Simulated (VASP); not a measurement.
Here is a VASP 6.6.1 calculation.

INCAR

```
SYSTEM = Fe
PREC = Accurate
ENCUT = 520
EDIFF = 1E-6
ISMEAR = -1
SIGMA = 0.05
LREAL = .False.
LASPH = .True.
NELM = 80
ALGO = Fast
ISIF = 2
LWAVE = .False.
LCHARG = .False.
GGA = PS
NBANDS = 10
```

File KPOINTS:

```
Automatic mesh
0
Gamma
  13 13 13
  0 0 0
```

File POSCAR:

```
Fe
1.0
   -1.4430000000      1.4430000000      1.4430000000
    1.4430000000     -1.4430000000      1.4430000000
    1.4430000000      1.4430000000     -1.4430000000
Fe
1
Direct
    0.0000000000      0.0000000000      0.0000000000
```

Potentials or basis: VASP PAW PBE potentials, release 64 (Fe).

The run is started by

```bash
$ cat potpaw_PBE.64/Fe/POTCAR > POTCAR
$ mpirun -np 1 vasp_std > vasp.out
```

**Question.** Estimate the pressure.

**Answer.** -35.1 GPa.

**Question.** Estimate the band gap on the k mesh.

**Answer.** Zero (band 4 reaches 5.92 eV, above the bottom of band 5 at 4.28 eV).

Caveat: the PAW data sets were made with another functional, which shifts forces and pressure a little; the run has no spin polarisation. Spin polarisation is off, so any magnetic state and its effect on volume and gap are missing.

The PBEsol single point behind this needed 6.4 s on one MPI rank of AMD EPYC 9R45 (Zen 5). The host was shared with other jobs, which can slow a run.
